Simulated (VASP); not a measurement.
# Zr3SiC (an interface model): single point with PBE+D3(BJ)

System: Zr3SiC (an interface model).

```
Zr Si C
1.0
     3.09127    0.00000    0.00000
    -1.54564    2.67712    0.00000
     0.00000    0.00000   22.00500
Zr Si C
3 1 1
Direct
  0.33333 0.66667 0.31811
  0.66667 0.33333 0.43270
  0.33333 0.66667 0.55941
  0.00000 0.00000 0.66329
  0.33333 0.66667 0.67008
```

```yaml
Program: VASP 6.6.1
Task: single point
Functional: PBE
Dispersion: D3(BJ)
Potentials_or_basis: VASP PAW PBE potentials, release 64 (Zr_sv, Si, C)
Cutoff: 520 eV
k_mesh: 8 × 8 × 1
Occupations: methfessel-paxton, width 0.1 eV
Spin: no spin polarisation
Dipole_correction: yes
Further_INCAR_settings: ALGO = Normal; EDIFF = 1e-06; NBANDS = 30; NELMDL = -8
```

| Item | Value |
| --- | --- |
| Largest force | 0.034 eV/Å |
| Band gap on the k mesh | zero (bands 22 and 23 overlap by 0.88 eV) |
| Dispersion energy per atom | -0.355 eV |

Forces in eV/Å, atoms in the order of the input:
```
Zr   0.000  0.000 -0.010
Zr   0.000  0.000  0.030
Zr   0.000  0.000  0.014
Si   0.000  0.000 -0.034
C    0.000  0.000  0.000
```

Levels at points of the mesh, in eV from the Fermi level:
```
           k point  band 19  band 20  band 21  band 22  band 23  band 24  band 25  band 26
(0.00, 0.00, 0.00)    -2.43    -0.41     0.12     0.79     1.08     1.08     1.24     1.24
(0.50, 0.00, 0.00)    -1.99    -1.87    -1.29    -0.30     0.69     1.35     1.60     2.15
```

Wall time 3.9 min on 1 thread of Intel Xeon 8259CL, with other jobs on the host, peak memory 0.33 GiB.
